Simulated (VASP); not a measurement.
# Zr2TiC3 in VASP: a series of runs

Zr2TiC3 is run at these levels: PBE; tasks: single point.

Everything below comes from runs of VASP 6.6.1. Logs are shortened: lines on timing, memory, paths and dates and some standing lists are left out, and cuts for length are marked.

**1. The cell of the first run**

It takes space group P-3m1 (No. 164, trigonal). Conventional cell: a = 3.253 Å, b = 3.253 Å, c = 7.926 Å, α = 90.00°, β = 90.00°, γ = 120.00°. Within 3.4 Å of Zr (site symmetry 3m) lie 6 C at 2.33 Å and 3 Ti at 3.20 Å and 9 Zr at 3.25 to 3.33 Å. Ti (site symmetry -3m) has 6 C at 2.24 Å within 3.0 Å. C (site symmetry 3m) has 3 Ti at 2.24 Å and 3 Zr at 2.33 Å and 3 C at 3.07 Å within 3.1 Å. Within 3.1 Å of C (site symmetry -3m) lie 6 Zr at 2.33 Å.

**2. Single point, PBE**

Input file INCAR:

```
PREC = Accurate
ENCUT = 520
EDIFF = 1E-7
ISMEAR = 0
SIGMA = 0.1
LREAL = F
LASPH = T
NELM = 100
ALGO = Normal
ISIF = 2
LWAVE = F
LCHARG = T
GGA = PE
LELF = T
LVHAR = T
NBANDS = 33
```

Input file KPOINTS:

```
regular mesh
0
Gamma
  12 12 6
```

Input file POSCAR:

```
Zr2TiC3
1.0
    3.2534536308      0.0000000000      0.0000000000
   -1.6267268154      2.8175734943      0.0000000000
    0.0000000000      0.0000000000      7.9258962557
Zr Ti C
2 1 3
Direct
    0.6666666667      0.3333333333      0.1735961429
    0.3333333333      0.6666666667      0.8264038571
    0.0000000000      0.0000000000      0.5000000000
    0.6666666667      0.3333333333      0.6531448101
    0.0000000000      0.0000000000      0.0000000000
    0.3333333333      0.6666666667      0.3468551899
```

Potentials or basis: VASP PAW PBE potentials, release 64 (Zr_sv, Ti_sv, C).

Command:

```sh
cat potpaw_PBE.64/Zr_sv/POTCAR potpaw_PBE.64/Ti_sv/POTCAR potpaw_PBE.64/C/POTCAR > POTCAR
mpirun -np 1 vasp_std > vasp.out
```

OUTCAR:

```text
PREC = Accurate
   ENCUT = 520
   EDIFF = 1E-7
   ISMEAR = 0
   LREAL = F
   LASPH = T
   NELM = 100
   ISIF = 2
   GGA = PE

 ion  position               nearest neighbor table
   1  0.667  0.333  0.174-   6 2.33   6 2.33   6 2.33   5 2.33   5 2.33   5 2.33   3 3.20   3 3.20
                             3 3.20   2 3.33   2 3.33   2 3.33
   2  0.333  0.667  0.826-   4 2.33   4 2.33   4 2.33   5 2.33   5 2.33   5 2.33   3 3.20   3 3.20
                             3 3.20   1 3.33   1 3.33   1 3.33
   3  0.000  0.000  0.500-   4 2.24   6 2.24   6 2.24   4 2.24   4 2.24   6 2.24   1 3.20   2 3.20
                             2 3.20   1 3.20   2 3.20   1 3.20
   4  0.667  0.333  0.653-   3 2.24   3 2.24   3 2.24   2 2.33   2 2.33   2 2.33
   5  0.000  0.000  0.000-   1 2.33   2 2.33   2 2.33   1 2.33   1 2.33   2 2.33
   6  0.333  0.667  0.347-   3 2.24   3 2.24   3 2.24   1 2.33   1 2.33   1 2.33

  LATTYP: Found a hexagonal cell.
 ALAT       =     3.2534536308
 C/A-ratio  =     2.4361485225

  Lattice vectors:

 A1 = (   3.2534536308,   0.0000000000,   0.0000000000)
 A2 = (  -1.6267268154,   2.8175734943,   0.0000000000)
 A3 = (   0.0000000000,   0.0000000000,   7.9258962557)

Analysis of symmetry for initial positions (statically):
=====================================================================
 Subroutine PRICEL returns:
 Original cell was already a primitive cell.

 Routine SETGRP: Setting up the symmetry group for a
 hexagonal supercell.

 Subroutine GETGRP returns: Found 12 space group operations
 (whereof 12 operations were pure point group operations)
 out of a pool of 24 trial point group operations.

The static configuration has the point symmetry D_3d.

Analysis of symmetry for dynamics (positions and initial velocities):
=====================================================================
 Subroutine PRICEL returns:
 Original cell was already a primitive cell.

 Routine SETGRP: Setting up the symmetry group for a
 hexagonal supercell.

 Subroutine GETGRP returns: Found 12 space group operations
 (whereof 12 operations were pure point group operations)
 out of a pool of 24 trial point group operations.

The dynamic configuration has the point symmetry D_3d.

 Subroutine INISYM returns: Found 12 space group operations
 (whereof 12 operations are pure point group operations),
 and found     1 'primitive' translations

----------------------------------------------------------------------------------------

                                     Primitive cell

  volume of cell :      72.6555

  direct lattice vectors                    reciprocal lattice vectors
     3.253453631  0.000000000  0.000000000     0.307365684  0.177457660  0.000000000
    -1.626726815  2.817573494  0.000000000     0.000000000  0.354915321  0.000000000
     0.000000000  0.000000000  7.925896256     0.000000000  0.000000000  0.126168697

  length of vectors
     3.253453631  3.253453631  7.925896256     0.354915321  0.354915321  0.126168697

  position of ions in fractional coordinates (direct lattice)
     0.666666667  0.333333333  0.173596143
     0.333333333  0.666666667  0.826403857
     0.000000000  0.000000000  0.500000000
     0.666666667  0.333333333  0.653144810
     0.000000000  0.000000000  0.000000000
     0.333333333  0.666666667  0.346855190

  ion indices of the primitive-cell ions
   primitive index   ion index
                 1           1
                 2           2
                 3           3
                 4           4
                 5           5
                 6           6

----------------------------------------------------------------------------------------

 KPOINTS: regular mesh

Automatic generation of k-mesh.
 Grid dimensions read from file:
 generate k-points for:   12   12    6

 Generating k-lattice:

  Cartesian coordinates                     Fractional coordinates (reciprocal lattice)
     0.025613807  0.014788138  0.000000000     0.083333333  0.000000000  0.000000000
     0.000000000  0.029576277  0.000000000     0.000000000  0.083333333  0.000000000
     0.000000000  0.000000000  0.021028116     0.000000000  0.000000000  0.166666667

  Length of vectors
     0.029576277  0.029576277  0.021028116

  Shift w.r.t. Gamma in fractional coordinates (k-lattice)
     0.000000000  0.000000000  0.000000000

 Subroutine IBZKPT returns following result:
 ===========================================

 Found    100 irreducible k-points:

 Following reciprocal coordinates:
            Coordinates               Weight
  0.000000  0.000000  0.000000      1.000000
  0.083333  0.000000  0.000000      6.000000
  0.166667  0.000000  0.000000      6.000000
  0.250000  0.000000  0.000000      6.000000
  0.333333  0.000000  0.000000      6.000000
  0.416667  0.000000  0.000000      6.000000
[... 16 lines left out ...]
  0.166667  0.000000  0.166667      6.000000
  0.000000  0.166667  0.166667      6.000000
 [... further k-points ...]
   k-points           NKPTS =    100   k-points in BZ     NKDIM =    100   number of bands    NBANDS=     33
   number of dos      NEDOS =    301   number of ions     NIONS =      6
   total plane-waves  NPLWV =  34560
   dimension x,y,z NGX =    24 NGY =   24 NGZ =   60
   dimension x,y,z NGXF=    48 NGYF=   48 NGZF=  120
   ions per type =               2   1   3
   NGX,Y,Z   is equivalent  to a cutoff of  12.26, 12.26, 12.59 a.u.
   NGXF,Y,Z  is equivalent  to a cutoff of  24.53, 24.53, 25.17 a.u.
 SYSTEM =  unknown system
   PREC   = accura    normal or accurate (medium, high low for compatibility)
   ISTART =      0    job   : 0-new  1-cont  2-samecut
   ICHARG =      2    charge: 1-file 2-atom 10-const
   ISPIN  =      1    spin polarized calculation?
   LNONCOLLINEAR =      F non collinear calculations
   LSORBIT =      F    spin-orbit coupling
   LASPH  =      T    aspherical Exc in radial PAW
   ENCUT  =  520.0 eV  38.22 Ry    6.18 a.u.   6.05  6.05 14.74*2*pi/ulx,y,z
   NELM   =    100;   NELMIN=  2; NELMDL= -5     # of ELM steps
   EDIFF  = 0.1E-06   stopping-criterion for ELM
   LREAL  =      F    real-space projection
   EDIFFG = 0.1E-05   stopping-criterion for IOM
   NSW    =      0    number of steps for IOM
   IBRION =     -1    ionic relax: 0-MD 1-quasi-New 2-CG
   NFREE  =      0    steps in history (QN), initial steepest desc. (CG)
   ISIF   =      2    stress and relaxation
   ISYM   =      2    0-nonsym 1-usesym 2-fastsym
   POTIM  = 0.5000    time-step for ionic-motion
   TEBEG  =    0.0;   TEEND  =   0.0 temperature during run
   PSTRESS=    0.0 pullay stress
   NELECT =      48.0000    total number of electrons
   NUPDOWN=      -1.0000    fix difference up-down
   EMIN   =  10.00;   EMAX   =-10.00  energy-range for DOS
   EFERMI =   0.00;   METHOD = LEGACY
   ISMEAR =     0;   SIGMA  =   0.10  broadening in eV -4-tet -1-fermi 0-gaus
   EFERMI_NEDOS =   21; number of points for ismear=-14 and -15
   IALGO  =     38    algorithm
   IMIX   =      4    mixing-type and parameters
     AMIX     =   0.40;   BMIX     =  1.00
     AMIX_MAG =   1.60;   BMIX_MAG =  1.00
  volume/ion in A,a.u.               =      12.11        81.72
  Fermi-wavevector in a.u.,A,eV,Ry     =   1.425824  2.694416 27.660279  2.032973
  Thomas-Fermi vector in A             =   2.546167
   LORBIT       =      0    0 simple, 1 ext, 2 COOP (PROOUT), +10 PAW based schemes
   GGA     = PE    functional components
   LHFCALC =     F    Hartree Fock is set to
   AEXX    =    0.0000 exact exchange contribution
   IVDW    =     0    specifies the selected vdW correction
   LEPSILON=     F    determine dielectric tensor
   LRPA    =     F    only Hartree local field effects (RPA)
 non-spin polarized calculation
 Gauss-broadening in eV      SIGMA  =   0.10
  energy-cutoff  :      520.00
  volume of cell :       72.66
 maximum number of plane-waves:      1989
   NGX = 13   NGY = 13   NGZ = 29

 number of electron      47.9999990 magnetization

 Free energy of the ion-electron system (eV)
  ---------------------------------------------------
  ext. energy  EPLUGINS =         0.00000000
  ---------------------------------------------------
  free energy    TOTEN  =       -57.33266236 eV

  energy without entropy =      -57.32874376  energy(sigma->0) =      -57.33070306

 E-fermi :   9.5059     XC(G=0): -12.2675

 val. band max:        9.5046573385   @ k =   0.0000   0.4167   0.3333
 cond. band min:       9.5359111483   @ k =   0.5000   0.0000   0.0000
 fundamental gap:      0.0312538098
 Fermi energy:         9.5058949826

 k-point     1 :       0.0000    0.0000    0.0000
  band No.  band energies     occupation
      1     -47.2957      2.00000
      2     -38.5197      2.00000
      3     -38.4696      2.00000
      4     -23.5620      2.00000
      5     -23.4362      2.00000
      6     -23.4362      2.00000
[... 25 lines left out ...]
     32      12.5307      0.00000
     33      12.9854      0.00000

 k-point     2 :       0.0833    0.0000    0.0000
  band No.  band energies     occupation
      1     -47.2942      2.00000
      2     -38.5131      2.00000
      3     -38.4645      2.00000
      4     -23.5594      2.00000
      5     -23.4502      2.00000
      6     -23.4393      2.00000
[... 25 lines left out ...]
     32      12.9525      0.00000
     33      13.2321      0.00000
[... 754 lines left out ...]
     32      13.2293      0.00000
     33      13.8688      0.00000

 k-point    24 :       0.0000    0.1667    0.1667
  band No.  band energies     occupation
      1     -47.2902      2.00000
      2     -38.4950      2.00000
      3     -38.4506      2.00000
      4     -23.5524      2.00000
      5     -23.4882      2.00000
      6     -23.4480      2.00000
[... 25 lines left out ...]
     32      13.5642      0.00000
     33      14.0470      0.00000

 [... further k-points ...]

------------------------ aborting loop because EDIFF is reached ----------------------------------------

  FORCE on cell =-STRESS in cart. coord.  units (eV):
  Direction    XX          YY          ZZ          XY          YZ          ZX
  --------------------------------------------------------------------------------------
  -------------------------------------------------------------------------------------
  Total        0.1270618      0.1270618      0.1175143      0.0000000      0.0000000      0.0000000
  in kB        2.8019313      2.8019313      2.5913921      0.0000000      0.0000000      0.0000000
  external PRESSURE =       2.7317516 kB  Pullay stress =       0.0000000 kB

 VOLUME and BASIS-vectors are now :
 -----------------------------------------------------------------------------
  energy-cutoff  :      520.00
  volume of cell :       72.66
      direct lattice vectors                 reciprocal lattice vectors
     3.253453631  0.000000000  0.000000000     0.307365684  0.177457660  0.000000000
    -1.626726815  2.817573494  0.000000000     0.000000000  0.354915321  0.000000000
     0.000000000  0.000000000  7.925896256     0.000000000  0.000000000  0.126168697

 POSITION                                       TOTAL-FORCE (eV/Angst)
 -----------------------------------------------------------------------------------
      1.62673      0.93919      1.37591         0.000000      0.000000      0.010713
     -0.00000      1.87838      6.54999        -0.000000     -0.000000     -0.010713
      0.00000      0.00000      3.96295        -0.000000      0.000000      0.000000
      1.62673      0.93919      5.17676         0.000000     -0.000000      0.007456
      0.00000      0.00000      0.00000        -0.000000      0.000000      0.000000
     -0.00000      1.87838      2.74914        -0.000000      0.000000     -0.007456
 -----------------------------------------------------------------------------------
    total drift:                                0.000000     -0.000000      0.000000

  FREE ENERGIE OF THE ION-ELECTRON SYSTEM (eV)
  ---------------------------------------------------
  free  energy   TOTEN  =       -57.3326623632 eV

  energy  without entropy=      -57.3287437626  energy(sigma->0) =      -57.33070306
```

It took 3.7 min on 1 thread of Intel Xeon Platinum 8375C at 2.90GHz (Ice Lake), shared host; peak memory 0.34 GiB.

Results:

| Property | Result |
| --- | --- |
| Free energy | -57.3327 eV |
| Pressure | 0.3 GPa |
| Largest force | 0.011 eV/Å |
| Band gap on the k mesh | zero (bands 24 and 25 overlap by 1.27 eV) |

Forces in eV/Å, atoms in the order of the input:
```
Zr   0.000  0.000  0.011
Zr   0.000  0.000 -0.011
Ti   0.000  0.000  0.000
C    0.000  0.000  0.007
C    0.000  0.000  0.000
C    0.000  0.000 -0.007
```

Levels at points of the mesh, in eV from the Fermi level:
```
           k point  band 21  band 22  band 23  band 24  band 25  band 26  band 27  band 28
(0.00, 0.00, 0.00)    -2.32     0.81     0.81     0.91     1.10     1.10     1.17     2.11
(0.50, 0.00, 0.00)    -2.34    -2.33    -1.72    -0.06     0.03     2.18     2.52     2.80
(0.00, 0.00, 0.50)    -0.97    -0.97    -0.79    -0.79     1.14     1.14     1.95     2.04
(0.50, 0.00, 0.50)    -2.52    -1.97    -1.23    -0.98     0.60     0.84     2.54     2.89
```

**3. Single point, PBE**

Input file INCAR:

```
SYSTEM = Zr2TiC3
  ALGO = Normal
  EDIFF = 1E-7
  ENCUT = 520
  GGA = PE
  ISIF = 2
  ISMEAR = 0
  LASPH = .True.
  LCHARG = .False.
  LREAL = .False.
  LWAVE = .False.
  NBANDS = 60
  NELM = 100
  PREC = Accurate
  SIGMA = 0.2
```

Input file KPOINTS:

```
k-points
0
Gamma
  6 6 2
  0 0 0
```

Input file POSCAR:

```
Zr2TiC3
1.0
    3.2588766656      0.0005548659      0.0000092926
   -1.6289616931      2.8216841302      0.0000267321
   -0.0000865721      0.0009169268     15.8106112135
Zr Ti C
4 2 6
Direct
    0.6666996773      0.3333439735      0.0867863428
    0.6666317931      0.3332926005      0.5867862989
    0.3333297390      0.6667157561      0.4132165450
    0.3333461534      0.6666691144      0.9132075505
    1.0000173546      1.0000485108      0.2500044242
    0.9999658868      0.9998867168      0.7499919424
    0.6666629160      0.3333341189      0.3264935203
    0.6666977311      0.3333463651      0.8264843478
    0.0000164045     -0.0000090498     -0.0000040800
    0.9999761876      0.0000042419      0.5000002955
    0.3333350963      0.6666695713      0.1735178925
    0.3333210603      0.6666980804      0.6735149201
```

Potentials or basis: VASP PAW PBE potentials, release 64 (Zr_sv, Ti_sv, C).

Command:

```sh
cat potpaw_PBE.64/Zr_sv/POTCAR potpaw_PBE.64/Ti_sv/POTCAR potpaw_PBE.64/C/POTCAR > POTCAR
mpirun -np 1 vasp_std > vasp.out
```

Wall time 6.6 min (1 thread of Intel Xeon Platinum 8375C at 2.90GHz (Ice Lake), shared host); peak memory 0.41 GiB.

It converged, with:

| Quantity | Value |
| --- | --- |
| Free energy | -114.6461 eV |
| Pressure | 0.2 GPa |
| Largest force | 0.007 eV/Å |
| Band gap on the k mesh | zero (bands 48 and 49 overlap by 1.14 eV) |

Forces on the atoms (eV/Å):
```
Zr  -0.001  0.000  0.003
Zr   0.000  0.001  0.003
Zr   0.001 -0.001 -0.003
Zr   0.001  0.000 -0.003
Ti   0.000 -0.001  0.000
Ti  -0.001  0.002  0.002
C    0.000  0.001 -0.007
C    0.000 -0.001 -0.006
C    0.000  0.000  0.001
C    0.000  0.000  0.001
C    0.000  0.000  0.005
C    0.000 -0.002  0.005
```

Stress tensor (GPa, compression positive):
```
 0.17 -0.06  0.00
-0.06  0.21 -0.01
 0.00 -0.01  0.15
```

Levels at points of the mesh, in eV from the Fermi level:
| k point | band 45 | band 46 | band 47 | band 48 | band 49 | band 50 | band 51 | band 52 |
| --- | --- | --- | --- | --- | --- | --- | --- | --- |
| (0.00, 0.00, 0.00) | -0.76 | 0.84 | 0.84 | 0.99 | 1.13 | 1.14 | 1.17 | 1.17 |
| (0.50, 0.00, 0.00) | -1.67 | -1.19 | -0.95 | -0.03 | 0.09 | 0.66 | 0.90 | 2.24 |
| (0.00, 0.50, 0.00) | -1.67 | -1.19 | -0.95 | -0.03 | 0.09 | 0.66 | 0.90 | 2.24 |
| (0.50, 0.50, 0.00) | -1.67 | -1.19 | -0.95 | -0.03 | 0.09 | 0.66 | 0.90 | 2.24 |
| (0.00, 0.00, 0.50) | 0.20 | 0.20 | 0.20 | 0.20 | 1.05 | 1.05 | 1.05 | 1.05 |
| (0.50, 0.00, 0.50) | -1.79 | -1.79 | -0.36 | -0.36 | 0.24 | 0.24 | 1.59 | 1.59 |
| (0.00, 0.50, 0.50) | -1.79 | -1.79 | -0.36 | -0.36 | 0.24 | 0.24 | 1.59 | 1.59 |
| (0.50, 0.50, 0.50) | -1.79 | -1.79 | -0.36 | -0.36 | 0.24 | 0.24 | 1.59 | 1.59 |

Caveat: the k points lie up to 0.37 Å⁻¹ apart, too coarse for converged energies and pressures of a metal.

The gap in the log of VASP goes by the Fermi energy; the results here count the filled bands.